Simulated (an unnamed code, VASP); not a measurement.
## One calculation of Si, two programs

```
CELL_PARAMETERS angstrom
0.00000 2.82233 2.60627
2.67379 0.00000 2.60627
2.67379 2.82233 0.00000
ATOMIC_POSITIONS crystal
Si 0.50000 0.50000 0.50000
Si 0.75000 0.75000 0.75000
```

Change from the starting cell: strain +e along x and -e along y -0.0275, strain +e along z and -e/2 along x and y -0.0350.

Alike in both runs: task single point; functional LDA; k mesh 12 × 12 × 12; occupations gaussian, width 0.05 eV; no spin polarisation.

|  | VASP | unnamed code |
| --- | --- | --- |
| version | VASP 6.6.1 | unnamed code |
| potentials or method | VASP PAW LDA potentials, release 64 (Si), cutoff 520 eV | scalar-relativistic, plane waves, PAW |
| valence electrons in the cell | 8 | 8 |

VASP gave:

| Property | Result |
| --- | --- |
| gap on the k mesh at the Fermi level (eV) | none |
| pressure (GPa) | 0.1 |
| traceless stress, the component that is largest in VASP (GPa) | -4.72 |

Q: Estimate the unnamed code's values.

A: gap on the k mesh at the Fermi level (eV): none; pressure (GPa): 0.0; traceless stress, the component that is largest in VASP (GPa): -4.72.

LDA's correlation is that of Perdew and Zunger in VASP and of Perdew and Wang (1992) in the unnamed code. A gap of «none» marks a metal or a gap that the smearing closes.

How long it took:

|  | VASP | unnamed code |
| --- | --- | --- |
| wall time | not given | 1.9 s |
| run on | 1 core | 1 thread |
| processor | Intel Xeon Platinum 8259CL (Skylake/Cascade Lake) | AMD EPYC 9R45 (Zen 5) |
| launch command | `mpirun -np 1 vasp_std > vasp.out` | `dft run input.yaml --threads 1 --pin off --max-ram 2048MiB --backend cpu --events-out ev --progress --plain --runs-dir out` |

Each time is that of a single run on a host shared with other jobs, which can slow it. A time includes anything else that the run computed. The unnamed code was a development build.
